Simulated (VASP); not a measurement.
**InSe2: single point with PBE**

InSe2:

```
CELL_PARAMETERS angstrom
3.57640 0.00000 0.00000
0.00000 3.57640 0.00000
0.00000 0.00000 10.12184
ATOMIC_POSITIONS crystal
In 0.00000 0.50000 0.70359
In 0.50000 0.00000 0.29641
Se 0.00000 0.50000 0.36579
Se 0.50000 0.00000 0.63421
Se 0.00000 0.00000 0.00000
Se 0.50000 0.50000 0.00000
```

This cell differs from its parent crystal: strain -0.080 along x and y, +0.040 along z.

| Property | Result |
| --- | --- |
| Program | VASP 6.6.1 |
| Task | single point |
| Functional | PBE |
| Potentials or basis | VASP PAW PBE potentials, release 64 (In_d, Se) |
| Cutoff | 520 eV |
| k mesh | 12 × 12 × 6 |
| Occupations | gaussian, width 0.15 eV |
| Spin | no spin polarisation |

```json
{
 "Pressure": "16.7 GPa",
 "Largest force": "1.003 eV/Å",
 "Band gap on the k mesh": "zero (bands 25 and 26 overlap by 2.90 eV)"
}
```

Forces in eV/Å, atoms in the order of the input:
```
In   0.000  0.000  1.003
In   0.000  0.000 -1.003
Se   0.000  0.000  0.459
Se   0.000  0.000 -0.459
Se   0.000  0.000  0.000
Se   0.000  0.000  0.000
```

Stress tensor (GPa, compression positive):
```
24.52  0.00  0.00
 0.00 24.52  0.00
 0.00  0.00  1.16
```

Levels at points of the mesh, in eV from the Fermi level:
| k point | band 22 | band 23 | band 24 | band 25 | band 26 | band 27 | band 28 | band 29 |
| --- | --- | --- | --- | --- | --- | --- | --- | --- |
| (0.00, 0.00, 0.00) | -2.63 | -2.63 | -1.61 | 0.06 | 0.62 | 2.52 | 2.96 | 3.81 |
| (0.50, 0.00, 0.00) | -2.33 | -1.31 | -1.31 | -1.22 | -1.22 | 1.12 | 1.12 | 2.93 |
| (0.50, 0.50, 0.00) | -4.06 | -2.24 | -2.24 | -1.95 | -1.95 | 1.94 | 1.94 | 2.99 |
| (0.00, 0.00, 0.50) | -2.61 | -2.61 | -1.13 | 0.04 | 0.62 | 1.44 | 2.89 | 4.16 |
| (0.50, 0.00, 0.50) | -2.33 | -1.31 | -1.31 | -1.25 | -1.25 | 0.46 | 0.46 | 3.32 |
| (0.50, 0.50, 0.50) | -3.98 | -2.34 | -2.34 | -2.16 | -2.16 | 2.52 | 2.52 | 3.75 |

It took 8.7 min on 1 thread of AMD EPYC 7R13 Processor (Zen 3), on a shared host, peak memory 0.48 GiB.

Caveat: the cell differs from its parent crystal (strain -0.080 along x and y, +0.040 along z); the stress differs along the axes, from 1 to 25 GPa; spin-orbit coupling is left out, which moves the levels of the heavy elements; forces of over 1 eV/Å act on the atoms, so gaps and moduli don't describe the material at rest.
